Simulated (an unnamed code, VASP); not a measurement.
**One calculation of Ba2SnF6, two programs**

```
Ba Sn F
1.0
     0.00000    4.66023    4.66023
     4.66023    0.00000    4.66023
     4.66023    4.66023    0.00000
Ba Sn F
2 1 6
Direct
  0.25000 0.25000 0.25000
  0.75000 0.75000 0.75000
  0.50000 0.50000 0.50000
  0.19563 0.80437 0.80437
  0.80437 0.19563 0.19563
  0.80437 0.19563 0.80437
  0.19563 0.80437 0.19563
  0.80437 0.80437 0.19563
  0.19563 0.19563 0.80437
```

Alike in both runs: task relaxation of cell and atoms; functional PBE; k mesh 4 × 4 × 4; occupations gaussian, width 0.1 eV; no spin polarisation.

```csv
,VASP,unnamed code
version,VASP 6.6.1,unnamed code
potentials or method,"VASP PAW PBE potentials, release 64 (Ba_sv, Sn_d, F), cutoff 600 eV","scalar-relativistic, plane waves, PAW"
valence electrons in the cell,76,76
```

|  | VASP | unnamed code | unnamed code less VASP |
| --- | --- | --- | --- |
| gap on the k mesh at the Fermi level, each at its own relaxed structure (eV) | 2.30 | 2.32 | +0.019 |
| relaxed volume (Å³/atom) | 18.38 | 18.37 | -0.011 |
| relaxed cell length with the largest relative difference (Å) | 6.162 | 6.161 | -0.0012 |

Spin-orbit coupling is off throughout. Noted on VASP's run: the volume moved by over 15 %.

Time and hardware:

- unnamed code: 13 s of wall time on 1 thread of an AMD EPYC 9R45 (Zen 5), started by `dft run input.yaml --threads 1 --pin off --max-ram 2560MiB --backend cpu --events-out ev --progress --plain --runs-dir out`.

Each run was timed once on a host shared with other jobs, which can slow it. The unnamed code's time covers its whole relaxation, of 9 steps. The unnamed code was a development build.
